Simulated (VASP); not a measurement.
# Mg7Te: single point with PBE

Mg7Te:

```
Mg Te
1.0
     6.86922    0.00000    0.00000
     0.00000    6.86922    0.00000
     0.00000    0.00000    5.23393
Mg Te
7 1
Cartesian
  3.4346 0.0000 2.6170
  0.0000 3.4346 2.6170
  5.4655 3.4346 0.0000
  1.4038 3.4346 0.0000
  3.4346 5.4655 0.0000
  3.4346 1.4038 0.0000
  0.0000 0.0000 2.6170
  3.4346 3.4346 2.6170
```

The cell was generated, and may not be a known phase.

```json
{
  "Program": "VASP 6.6.1",
  "Task": "single point",
  "Functional": "PBE",
  "Potentials or basis": "VASP PAW PBE potentials, release 64 (Mg, Te)",
  "Cutoff": "600 eV",
  "k mesh": "3 × 3 × 4",
  "Occupations": "gaussian, width 0.2 eV",
  "Spin": "no spin polarisation"
}
```

```
Pressure               : 0.3 GPa
Band gap on the k mesh : zero (bands 10 and 11 overlap by 0.48 eV)
```

Forces in eV/Å, atoms in the order of the input:
```
Mg   0.000  0.000  0.000
Mg   0.000  0.000  0.000
Mg  -0.003  0.000  0.000
Mg   0.003  0.000  0.000
Mg   0.000 -0.003  0.000
Mg   0.000  0.003  0.000
Mg   0.000  0.000  0.000
Te   0.000  0.000  0.000
```

Stress tensor (GPa, compression positive):
```
0.51 0.00 0.00
0.00 0.51 0.00
0.00 0.00 0.01
```

Levels at points of the mesh, in eV from the Fermi level:
```tsv
k point	band 6	band 7	band 8	band 9	band 10	band 11	band 12	band 13	band 14	band 15
(0.00, 0.00, 0.00)	-3.43	-1.97	-0.25	-0.25	-0.12	0.63	0.84	1.01	1.50	1.50
(0.00, 0.00, 0.50)	-2.44	-2.43	-2.07	-1.47	-1.47	0.60	0.75	0.75	1.67	2.08
```

It took 77 s on 1 thread of Intel Xeon 8481C, with other jobs on the host, peak memory 0.36 GiB.

Caveat: semilocal functionals underestimate gaps, and a narrow one can read as zero; spin-orbit coupling is left out, which moves the levels of the heavy elements.
